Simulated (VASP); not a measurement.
A run of VASP 6.6.1 is set up as follows.

INCAR

```
SYSTEM = Cs2ScCd2
PREC = Accurate
ENCUT = 500
EDIFF = 1E-6
ISMEAR = 0
SIGMA = 0.2
LREAL = .False.
LASPH = .True.
NELM = 120
ALGO = Normal
ISIF = 2
LWAVE = .False.
LCHARG = .False.
GGA = PE
NBANDS = 34
GGA_COMPAT = .False.
```

KPOINTS

```
Automatic mesh
0
Gamma
  4 4 2
  0 0 0
```

The input POSCAR:

```
Cs2ScCd2
1.0
    5.2955843056      0.0000000000      0.0000000000
   -2.6477921528      4.5861105365      0.0000000000
    0.0000000000      0.0000000000     10.6471825053
Cs Sc Cd
2 1 2
Direct
    0.6666666667      0.3333333333      0.2378505141
    0.6666666667      0.3333333333      0.7621494859
    0.0000000000      0.0000000000      0.5000000000
    0.0000000000      0.0000000000      0.0000000000
    0.3333333333      0.6666666667      0.5000000000
```

Potentials or basis: VASP PAW PBE potentials, release 64 (Cs_sv, Sc_sv, Cd).

Run with:

```sh
$ cat potpaw_PBE.64/Cs_sv/POTCAR potpaw_PBE.64/Sc_sv/POTCAR potpaw_PBE.64/Cd/POTCAR > POTCAR
$ mpirun -np 1 vasp_std > vasp.out
```

Q: What does it give for the largest force?

A: 0.013 eV/Å.

Q: What does it give for the band gap on the k mesh?

A: Zero (an odd number of electrons rules out a gap without spin polarisation).

Q: What does it give for the pressure?

A: 0.0 GPa.

Forces on the atoms (eV/Å):
```
Cs   0.000  0.000 -0.013
Cs   0.000  0.000  0.013
Sc   0.000  0.000  0.000
Cd   0.000  0.000  0.000
Cd   0.000  0.000  0.000
```

Caveat: spin-orbit coupling is left out, which moves the levels of the heavy elements.

Timing: the PBE single point behind this (5 atoms in its input) took 1.7 min on one MPI rank of Intel Xeon (Emerald Rapids). The host was shared with other jobs.
